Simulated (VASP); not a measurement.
Write the native input for VASP 6.6.1 that does the following.

- Task: single point
- Functional: r2SCAN
- Potentials or basis: VASP PAW PBE potentials, release 64 (Si)
- Cutoff: 550 eV
- k mesh: 6 × 6 × 2
- Occupations: gaussian, width 0.1 eV
- Spin: no spin polarisation
- Dipole correction: no
- Further INCAR settings: ALGO = Normal; EDIFF = 1e-06; NBANDS = 36

The system is Si.

```
Si
1.0
     1.91443   -5.35268    0.00000
     1.91443    5.35268    0.00000
     0.00000    0.00000   12.67273
Si
12
Direct
  0.75727 0.24273 0.44511
  0.24273 0.75727 0.55489
  0.75727 0.24273 0.05489
  0.24273 0.75727 0.94511
  0.42869 0.57131 0.65727
  0.57131 0.42869 0.34273
  0.42869 0.57131 0.84273
  0.57131 0.42869 0.15727
  0.97127 0.02873 0.40937
  0.02873 0.97127 0.59063
  0.97127 0.02873 0.09063
  0.02873 0.97127 0.90937
```

These files were run (other wordings do the same):

POSCAR

```
Si
1.0
    1.9144324800     -5.3526803600      0.0000000000
    1.9144324800      5.3526803600      0.0000000000
    0.0000000000      0.0000000000     12.6727301900
Si
12
Direct
    0.7572661800      0.2427338200      0.4451065600
    0.2427338200      0.7572661800      0.5548934400
    0.7572661800      0.2427338200      0.0548934400
    0.2427338200      0.7572661800      0.9451065600
    0.4286850600      0.5713149400      0.6572709100
    0.5713149400      0.4286850600      0.3427290900
    0.4286850600      0.5713149400      0.8427290900
    0.5713149400      0.4286850600      0.1572709100
    0.9712705900      0.0287294100      0.4093701000
    0.0287294100      0.9712705900      0.5906299000
    0.9712705900      0.0287294100      0.0906299000
    0.0287294100      0.9712705900      0.9093701000
```

INCAR.step1

```
SYSTEM = Si
PREC = Accurate ; ENCUT = 550
ISMEAR = 0 ; SIGMA = 0.1
LREAL = .False. ; LASPH = .True.
NELM = 120 ; NBANDS = 36
GGA = PE ; ALGO = Normal
EDIFF = 1E-5 ; LWAVE = .True.
LCHARG = .False. ; GGA_COMPAT = .False.
```

INCAR.step2

```
SYSTEM = Si
PREC = Accurate ; ENCUT = 550
EDIFF = 1E-6 ; ISMEAR = 0
SIGMA = 0.1 ; LREAL = .False.
LASPH = .True. ; NELM = 120
ALGO = Normal ; ISIF = 2
LWAVE = .False. ; LCHARG = .False.
METAGGA = R2SCAN ; LMIXTAU = .True.
NBANDS = 36 ; ISTART = 1
GGA_COMPAT = .False.
```

KPOINTS

```
regular mesh
0
Gamma
  6 6 2
  0 0 0
```

Potentials or basis: VASP PAW PBE potentials, release 64 (Si).

Run with:

```sh
$ cat potpaw_PBE.64/Si/POTCAR > POTCAR
$ cp INCAR.step1 INCAR
$ mpirun -np 1 vasp_std > vasp.out
$ cp INCAR.step2 INCAR
$ mpirun -np 1 vasp_std > vasp.out
```

It gave:

| Property | Result |
| --- | --- |
| Pressure | 0.0 GPa |
| Largest force | 0.011 eV/Å |
| Band gap on the k mesh | 0.73 eV (least direct gap 0.78 eV) |

Caveat: the PAW data sets were made with another functional, which shifts forces and pressure a little.

Wall time 40 min on 1 thread of Oxide Virtual Turin-like Processor, with other jobs on the host, peak memory 0.58 GiB.
